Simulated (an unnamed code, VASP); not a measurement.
# Cd3InO in VASP and in the unnamed code

```
CELL_PARAMETERS angstrom
3.22914 0.00000 0.00000
0.00000 5.80941 0.00000
0.00000 0.00000 5.93665
ATOMIC_POSITIONS crystal
Cd 0.00000 0.00000 0.26897
Cd 0.00000 0.00000 0.73103
Cd 0.00000 0.50000 0.00000
In 0.00000 0.50000 0.50000
O 0.50000 0.00000 0.00000
```

Alike in both runs: functional PBE; k mesh 12 × 8 × 6; occupations gaussian, width 0.1 eV; no spin polarisation.

The unnamed code relaxed the structure, and its values are those at the end. VASP's run is a single point on that final structure, the one shown.

|  | VASP | unnamed code |
| --- | --- | --- |
| version | VASP 6.6.1 | unnamed code |
| potentials or method | VASP PAW PBE potentials, release 64 (Cd, In_d, O) | scalar-relativistic, plane waves, PAW |
| plane-wave cutoff (eV) | 520 | 420 |
| valence electrons in the cell | 55 | 79 |

|  | VASP | unnamed code | unnamed code less VASP |
| --- | --- | --- | --- |
| gap on the k mesh at the Fermi level (eV) | none | none | - |
| pressure (GPa) | 0.4 | 0.0 | -0.42 |
| rms of the force components (eV/Å) | 0.026 | 0.000 | -0.0259 |

A gap of «none» marks a metal or a gap that the smearing closes. VASP's potentials hold 55 valence electrons a cell and the unnamed code's 79, so a difference there can come from the potentials and not from the codes.

How long it took:

- unnamed code: 5.8 min of wall time on 1 thread of an Arm Neoverse V2, started by `dft run input.yaml --threads 1 --pin off --max-ram 2560MiB --backend cpu --events-out ev --progress --plain --runs-dir out`.

Each run was timed once on a shared host, so it is rough. The unnamed code's time covers its whole relaxation, of 8 steps. The unnamed code was a development build.
